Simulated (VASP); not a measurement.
# Ir (Fm-3m) in VASP: a series of runs

Runs on Ir. Level: r2SCAN. Tasks: single point.

Program: VASP 6.6.1. These are calculated values, not measurements. Logs are shortened: lines on timing, memory, paths and dates and some standing lists are left out, and cuts for length are marked.

## 1. The cell of the first run

It takes space group Fm-3m (No. 225, cubic). The conventional cell has a = 3.831 Å, b = 3.831 Å, c = 3.831 Å, α = 90.00°, β = 90.00°, γ = 90.00°. Ir (site symmetry m-3m) has 12 Ir at 2.71 Å within 3.6 Å.

## 2. Single point, r2SCAN

POSCAR reads:

```
Ir
1.0
    0.0000000000      1.9156000000      1.9156000000
    1.9156000000      0.0000000000      1.9156000000
    1.9156000000      1.9156000000      0.0000000000
Ir
1
Direct
    0.0000000000      0.0000000000      0.0000000000
```

INCAR.step1 reads:

```
PREC = Accurate ; ENCUT = 620
ISMEAR = -1 ; SIGMA = 0.15
LREAL = F ; LASPH = T
NELM = 120 ; NBANDS = 14
GGA = PE ; ALGO = Normal
EDIFF = 1E-5 ; LWAVE = T
LCHARG = F ; GGA_COMPAT = F
```

INCAR.step2 reads:

```
PREC = Accurate ; ENCUT = 620
EDIFF = 1E-6 ; ISMEAR = -1
SIGMA = 0.15 ; LREAL = F
LASPH = T ; NELM = 120
ALGO = Normal ; ISIF = 2
LWAVE = F ; LCHARG = T
METAGGA = R2SCAN ; LMIXTAU = T
LELF = T ; LVHAR = T
NBANDS = 14 ; ISTART = 1
GGA_COMPAT = F
```

KPOINTS reads:

```
Automatic mesh
0
Gamma
  9 9 9
```

Potentials or basis: VASP PAW PBE potentials, release 64 (Ir_sv_GW).

The run is started by

```sh
$ cat potpaw_PBE.64/Ir_sv_GW/POTCAR > POTCAR
$ cp INCAR.step1 INCAR
$ mpirun -np 1 vasp_std > vasp.out
$ cp INCAR.step2 INCAR
$ mpirun -np 1 vasp_std > vasp.out
```

OUTCAR:

```text
PREC = Accurate
   ENCUT = 620
   EDIFF = 1E-6
   ISMEAR = -1
   LREAL = F
   LASPH = T
   NELM = 120
   ISIF = 2
   METAGGA = R2SCAN
   ISTART = 1

 ion  position               nearest neighbor table
   1  0.000  0.000  0.000-

  LATTYP: Found a face centered cubic cell.
 ALAT       =     3.8312000000

  Lattice vectors:

 A1 = (   0.0000000000,   1.9156000000,   1.9156000000)
 A2 = (   1.9156000000,   0.0000000000,   1.9156000000)
 A3 = (   1.9156000000,   1.9156000000,   0.0000000000)

Analysis of symmetry for initial positions (statically):
=====================================================================
 Subroutine PRICEL returns:
 Original cell was already a primitive cell.

 Routine SETGRP: Setting up the symmetry group for a
 face centered cubic supercell.

 Subroutine GETGRP returns: Found 48 space group operations
 (whereof 48 operations were pure point group operations)
 out of a pool of 48 trial point group operations.

The static configuration has the point symmetry O_h .

Analysis of symmetry for dynamics (positions and initial velocities):
=====================================================================
 Subroutine PRICEL returns:
 Original cell was already a primitive cell.

 Routine SETGRP: Setting up the symmetry group for a
 face centered cubic supercell.

 Subroutine GETGRP returns: Found 48 space group operations
 (whereof 48 operations were pure point group operations)
 out of a pool of 48 trial point group operations.

The dynamic configuration has the point symmetry O_h .

 Subroutine INISYM returns: Found 48 space group operations
 (whereof 48 operations are pure point group operations),
 and found     1 'primitive' translations

----------------------------------------------------------------------------------------

                                     Primitive cell

  volume of cell :      14.0587

  direct lattice vectors                    reciprocal lattice vectors
     0.000000000  1.915600000  1.915600000    -0.261014826  0.261014826  0.261014826
     1.915600000  0.000000000  1.915600000     0.261014826 -0.261014826  0.261014826
     1.915600000  1.915600000  0.000000000     0.261014826  0.261014826 -0.261014826

  length of vectors
     2.709067500  2.709067500  2.709067500     0.452090940  0.452090940  0.452090940

  position of ions in fractional coordinates (direct lattice)
     0.000000000  0.000000000  0.000000000

  ion indices of the primitive-cell ions
   primitive index   ion index
                 1           1

----------------------------------------------------------------------------------------

 KPOINTS: Automatic mesh

Automatic generation of k-mesh.
 Grid dimensions read from file:
 generate k-points for:    9    9    9

 Generating k-lattice:

  Cartesian coordinates                     Fractional coordinates (reciprocal lattice)
    -0.029001647  0.029001647  0.029001647     0.111111111  0.000000000  0.000000000
     0.029001647 -0.029001647  0.029001647     0.000000000  0.111111111  0.000000000
     0.029001647  0.029001647 -0.029001647     0.000000000  0.000000000  0.111111111

  Length of vectors
     0.050232327  0.050232327  0.050232327

  Shift w.r.t. Gamma in fractional coordinates (k-lattice)
     0.000000000  0.000000000  0.000000000

 Subroutine IBZKPT returns following result:
 ===========================================

 Found     35 irreducible k-points:

 Following reciprocal coordinates:
            Coordinates               Weight
  0.000000  0.000000  0.000000      1.000000
  0.111111  0.000000  0.000000      8.000000
  0.222222  0.000000  0.000000      8.000000
  0.333333  0.000000  0.000000      8.000000
  0.444444  0.000000  0.000000      8.000000
  0.111111  0.111111  0.000000      6.000000
[... 16 lines left out ...]
 -0.333333  0.333333  0.000000     12.000000
  0.444444  0.444444  0.000000      6.000000
 [... further k-points ...]
   k-points           NKPTS =     35   k-points in BZ     NKDIM =     35   number of bands    NBANDS=     14
   number of dos      NEDOS =    301   number of ions     NIONS =      1
   total plane-waves  NPLWV =  13824
   dimension x,y,z NGX =    24 NGY =   24 NGZ =   24
   dimension x,y,z NGXF=    48 NGYF=   48 NGZF=   48
   ions per type =               1
   NGX,Y,Z   is equivalent  to a cutoff of  14.73, 14.73, 14.73 a.u.
   NGXF,Y,Z  is equivalent  to a cutoff of  29.46, 29.46, 29.46 a.u.
 SYSTEM =  unknown system
   PREC   = accura    normal or accurate (medium, high low for compatibility)
   ISTART =      1    job   : 0-new  1-cont  2-samecut
   ICHARG =      0    charge: 1-file 2-atom 10-const
   ISPIN  =      1    spin polarized calculation?
   LNONCOLLINEAR =      F non collinear calculations
   LSORBIT =      F    spin-orbit coupling
   LASPH  =      T    aspherical Exc in radial PAW
   ENCUT  =  620.0 eV  45.57 Ry    6.75 a.u.   5.50  5.50  5.50*2*pi/ulx,y,z
   NELM   =    120;   NELMIN=  2; NELMDL=  0     # of ELM steps
   EDIFF  = 0.1E-05   stopping-criterion for ELM
   LREAL  =      F    real-space projection
[... 7 lines left out ...]
   TEBEG  =    0.0;   TEEND  =   0.0 temperature during run
   PSTRESS=    0.0 pullay stress
   NELECT =      17.0000    total number of electrons
   NUPDOWN=      -1.0000    fix difference up-down
   EMIN   =  10.00;   EMAX   =-10.00  energy-range for DOS
   EFERMI =   0.00;   METHOD = LEGACY
   ISMEAR =    -1;   SIGMA  =   0.15  broadening in eV -4-tet -1-fermi 0-gaus
   EFERMI_NEDOS =   21; number of points for ismear=-14 and -15
   IALGO  =     38    algorithm
   IMIX   =      4    mixing-type and parameters
     AMIX     =   0.40;   BMIX     =  1.00
     AMIX_MAG =   1.60;   BMIX_MAG =  1.00
  volume/ion in A,a.u.               =      14.06        94.87
  Fermi-wavevector in a.u.,A,eV,Ry     =   1.744120  3.295909 41.388295  3.041954
  Thomas-Fermi vector in A             =   2.816061
   LORBIT       =      0    0 simple, 1 ext, 2 COOP (PROOUT), +10 PAW based schemes
   METAGGA = R2SCAN    functional components
   LHFCALC =     F    Hartree Fock is set to
   AEXX    =    0.0000 exact exchange contribution
   IVDW    =     0    specifies the selected vdW correction
   LEPSILON=     F    determine dielectric tensor
   LRPA    =     F    only Hartree local field effects (RPA)
 non-spin polarized calculation
  energy-cutoff  :      620.00
  volume of cell :       14.06
 maximum number of plane-waves:       531
 NGX is ok and might be reduce to    24

 number of electron      17.0000000 magnetization

 Free energy of the ion-electron system (eV)
  ---------------------------------------------------
  ext. energy  EPLUGINS =         0.00000000
  ---------------------------------------------------
  free energy    TOTEN  =       -52.94814990 eV

  energy without entropy =      -52.89126848  energy(sigma->0) =      -52.91970919

 E-fermi :  12.6508     XC(G=0): -15.9496

 val. band max:       12.5376753320   @ k =   0.3333   0.0000   0.0000
 cond. band min:      12.6943010754   @ k =  -0.4444   0.4444   0.1111
 fundamental gap:      0.1566257435
 Fermi energy:        12.6507605304

 k-point     1 :       0.0000    0.0000    0.0000
  band No.  band energies     occupation
      1     -82.3009      2.00000
      2     -38.0851      2.00000
      3     -38.0851      2.00000
      4     -38.0851      2.00000
      5       1.2135      2.00000
      6       8.7443      2.00000
      7       8.7443      2.00000
      8       8.7443      2.00000
      9      11.4877      1.99914
     10      11.4877      1.99914
     11      27.0405      0.00000
     12      32.8626      0.00000
     13      32.8626      0.00000
     14      32.8626      0.00000

 k-point     2 :       0.1111    0.0000    0.0000
  band No.  band energies     occupation
      1     -82.2915      2.00000
      2     -38.1898      2.00000
      3     -38.0993      2.00000
      4     -38.0993      2.00000
      5       1.7800      2.00000
      6       8.4614      2.00000
      7       8.9703      2.00000
      8       8.9703      2.00000
      9      11.3563      1.99964
     10      11.3563      1.99964
     11      27.9900      0.00000
     12      30.8745      0.00000
     13      33.8133      0.00000
     14      33.8133      0.00000

 k-point     3 :       0.2222    0.0000    0.0000
  band No.  band energies     occupation
      1     -82.2685      2.00000
      2     -38.4507      2.00000
      3     -38.1353      2.00000
      4     -38.1353      2.00000
      5       3.1713      2.00000
      6       8.1388      2.00000
      7       9.2165      2.00000
      8       9.2165      2.00000
      9      11.5036      1.99905
     10      11.5036      1.99905
     11      27.7838      0.00000
     12      29.8056      0.00000
     13      36.3687      0.00000
     14      36.3687      0.00000
[... 324 lines left out ...]
 k-point    23 :      -0.3333    0.3333    0.0000
  band No.  band energies     occupation
      1     -82.2045      2.00000
      2     -38.6720      2.00000
      3     -38.6677      2.00000
      4     -38.2964      2.00000
      5       6.0275      2.00000
      6       7.2431      2.00000
      7       8.7419      2.00000
      8      11.0547      1.99995
      9      12.8299      0.46500
     10      18.1276      0.00000
     11      23.2219      0.00000
     12      24.3404      0.00000
     13      31.3007      0.00000
     14      33.0362      0.00000

 k-point    24 :       0.4444    0.4444    0.0000
  band No.  band energies     occupation
      1     -82.2009      2.00000
      2     -38.8773      2.00000
      3     -38.3949      2.00000
      4     -38.3949      2.00000
      5       4.5975      2.00000
      6       5.1812      2.00000
      7      13.5670      0.00444
      8      13.7632      0.00120
      9      14.0580      0.00017
     10      14.0580      0.00017
     11      25.0388      0.00000
     12      25.3819      0.00000
     13      25.3819      0.00000
     14      35.0728      0.00000

 [... further k-points ...]
[... 5 lines left out ...]
  --------------------------------------------------------------------------------------
  -------------------------------------------------------------------------------------
  Total        0.2730686      0.2730686      0.2730686      0.0000000     -0.0000000      0.0000000
  in kB       31.1198727     31.1198727     31.1198727      0.0000000     -0.0000000      0.0000000
  external PRESSURE =      31.1198727 kB  Pullay stress =       0.0000000 kB

 VOLUME and BASIS-vectors are now :
 -----------------------------------------------------------------------------
  energy-cutoff  :      620.00
  volume of cell :       14.06
      direct lattice vectors                 reciprocal lattice vectors
     0.000000000  1.915600000  1.915600000    -0.261014826  0.261014826  0.261014826
     1.915600000  0.000000000  1.915600000     0.261014826 -0.261014826  0.261014826
     1.915600000  1.915600000  0.000000000     0.261014826  0.261014826 -0.261014826

 POSITION                                       TOTAL-FORCE (eV/Angst)
 -----------------------------------------------------------------------------------
      0.00000      0.00000      0.00000         0.000000      0.000000      0.000000
 -----------------------------------------------------------------------------------
    total drift:                                0.000000      0.000000     -0.000000

  FREE ENERGIE OF THE ION-ELECTRON SYSTEM (eV)
  ---------------------------------------------------
  free  energy   TOTEN  =       -52.9481499016 eV

  energy  without entropy=      -52.8912684816  energy(sigma->0) =      -52.91970919
```

It took 42 s on 1 thread of Intel Xeon Platinum 8375C at 2.90GHz (Ice Lake), shared host; peak memory 0.15 GiB.

Results:

| Quantity | Value |
| --- | --- |
| Free energy | -52.9481 eV |
| Pressure | 3.1 GPa |
| Band gap on the k mesh | zero (an odd number of electrons rules out a gap without spin polarisation) |

Levels at points of the mesh, in eV from the Fermi level:
| k point | band 7 | band 8 | band 9 | band 10 | band 11 | band 12 |
| --- | --- | --- | --- | --- | --- | --- |
| (0.00, 0.00, 0.00) | -3.91 | -3.91 | -1.16 | -1.16 | 14.39 | 20.21 |

Caveat: the cell stands under pressure; the PAW data sets were made with another functional, which shifts forces and pressure a little; spin-orbit coupling is left out, which moves the levels of the heavy elements.

## 3. Single point, r2SCAN

POSCAR is that of step 2.

INCAR.step1 reads:

```
SYSTEM = Ir
ALGO = Normal
EDIFF = 1E-5
ENCUT = 620
GGA = PE
GGA_COMPAT = .FALSE.
ISMEAR = -1
LASPH = .TRUE.
LCHARG = .FALSE.
LREAL = .FALSE.
LWAVE = .TRUE.
NBANDS = 14
NELM = 120
PREC = Accurate
SIGMA = 0.15
```

INCAR.step2 reads:

```
SYSTEM = Ir
ALGO = Normal
EDIFF = 1E-6
ENCUT = 620
GGA_COMPAT = .FALSE.
ISIF = 2
ISMEAR = -1
ISTART = 1
LASPH = .TRUE.
LCHARG = .FALSE.
LMIXTAU = .TRUE.
LREAL = .FALSE.
LWAVE = .FALSE.
METAGGA = R2SCAN
NBANDS = 14
NELM = 120
PREC = Accurate
SIGMA = 0.15
```

KPOINTS reads:

```
k-points
0
G
  6 6 6
  0 0 0
```

Potentials or basis: VASP PAW PBE potentials, release 64 (Ir_sv_GW).

The run is started by

```sh
$ cat potpaw_PBE.64/Ir_sv_GW/POTCAR > POTCAR
$ cp INCAR.step1 INCAR
$ mpirun -np 1 vasp_std > vasp.out
$ cp INCAR.step2 INCAR
$ mpirun -np 1 vasp_std > vasp.out
```

Wall time 22 s (1 thread of Intel Xeon Platinum 8559C (Emerald Rapids), shared host); peak memory 0.15 GiB.

The run converged. Its results:

| Quantity | Value |
| --- | --- |
| Free energy | -52.8784 eV |
| Pressure | 4.6 GPa |
| Band gap on the k mesh | zero (an odd number of electrons rules out a gap without spin polarisation) |

Levels at points of the mesh, in eV from the Fermi level:
| k point | band 5 | band 6 | band 7 | band 8 | band 9 | band 10 | band 11 | band 12 |
| --- | --- | --- | --- | --- | --- | --- | --- | --- |
| (0.00, 0.00, 0.00) | -11.26 | -3.73 | -3.73 | -3.73 | -0.99 | -0.99 | 14.57 | 20.39 |
| (0.50, 0.00, 0.00) | -8.16 | -3.89 | -3.89 | -0.41 | 1.25 | 1.25 | 8.08 | 14.31 |
| (0.50, 0.50, 0.00) | -7.97 | -7.38 | 1.16 | 1.89 | 1.89 | 2.08 | 11.53 | 12.40 |

Caveat: the k points lie up to 0.47 Å⁻¹ apart, too coarse for converged energies and pressures of a metal; the PAW data sets were made with another functional, which shifts forces and pressure a little; spin-orbit coupling is left out, which moves the levels of the heavy elements.

The gap in the log of VASP goes by the Fermi energy; the results here count the filled bands.